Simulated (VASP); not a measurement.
MgZn4Te:

```
CELL_PARAMETERS angstrom
0.00000 3.81800 3.81800
3.81800 0.00000 3.81800
3.81800 3.81800 0.00000
ATOMIC_POSITIONS crystal
Mg 0.25000 0.25000 0.25000
Zn 0.62515 0.62515 0.12455
Zn 0.62515 0.62515 0.62515
Zn 0.12455 0.62515 0.62515
Zn 0.62515 0.12455 0.62515
Te 0.00000 0.00000 0.00000
```

The cell was generated, and may not be a known phase.

* Program: VASP 6.6.1
* Task: relaxation of cell and atoms
* Functional: PBE
* Potentials or basis: VASP PAW PBE potentials, release 64 (Mg, Zn, Te)
* Cutoff: 600 eV
* k mesh: 8 × 8 × 8
* Occupations: gaussian, width 0.1 eV
* Spin: no spin polarisation

At the start: pressure 0.9 GPa; volume 18.55 Å³/atom.

**Question.** How do energy, volume and symmetry change on relaxing?

**Answer.** Over 16 steps the energy falls by 2.9 meV/atom and the volume is 18.99 Å³/atom (+2.4 %); space group F-43m (No. 216, to 0.1 Å) before and after.

Step by step:
| step | energy change (eV) | largest force (eV/Å) | pressure (GPa) | volume (Å³) |
| --- | --- | --- | --- | --- |
| 1 | 0.0000 | 0.1993 | 0.89 | 111.31 |
| 2 | -0.0146 | 0.0902 | 0.49 | 112.98 |
| 3 | -0.0167 | 0.0519 | 0.14 | 113.61 |
| 4 | -0.0159 | 0.0196 | -0.41 | 114.88 |
| 5 | -0.0172 | 0.0226 | -0.08 | 114.12 |
| 6 | -0.0172 | 0.0183 | -0.05 | 114.18 |
| 7 | -0.0168 | 0.0006 | -0.28 | 114.53 |
| 8 | -0.0172 | 0.0172 | -0.37 | 114.24 |
| 9 | -0.0170 | 0.0061 | 0.22 | 113.41 |
| 10 | -0.0173 | 0.0124 | -0.02 | 113.93 |
| 11 | -0.0173 | 0.0110 | -0.03 | 113.87 |
| 12 | -0.0173 | 0.0076 | 0.11 | 113.64 |
| 13 | -0.0173 | 0.0118 | 0.05 | 113.80 |
| 14 | -0.0173 | 0.0117 | 0.07 | 113.84 |
| 15 | -0.0173 | 0.0118 | 0.05 | 113.86 |
| 16 | -0.0174 | 0.0050 | -0.02 | 113.96 |

Final structure:
```yaml
crystal:
  lattice:
    - [0.00000, 3.84803, 3.84803]
    - [3.84803, 0.00000, 3.84803]
    - [3.84803, 3.84803, 0.00000]
  atoms:
    - { symbol: Mg, position: [0.25000, 0.25000, 0.25000] }
    - { symbol: Zn, position: [0.62381, 0.62381, 0.12858] }
    - { symbol: Zn, position: [0.62381, 0.62381, 0.62381] }
    - { symbol: Zn, position: [0.12858, 0.62381, 0.62381] }
    - { symbol: Zn, position: [0.62381, 0.12858, 0.62381] }
    - { symbol: Te, position: [0.00000, 0.00000, 0.00000] }
```

Cost: the PBE cell relaxation behind this (6 atoms in its input) needed 40 min (wall time) on one MPI rank of Intel Xeon Platinum 8375C (Ice Lake). Command: `mpirun -np 1 vasp_std > vasp.out`. The host was shared with other jobs.
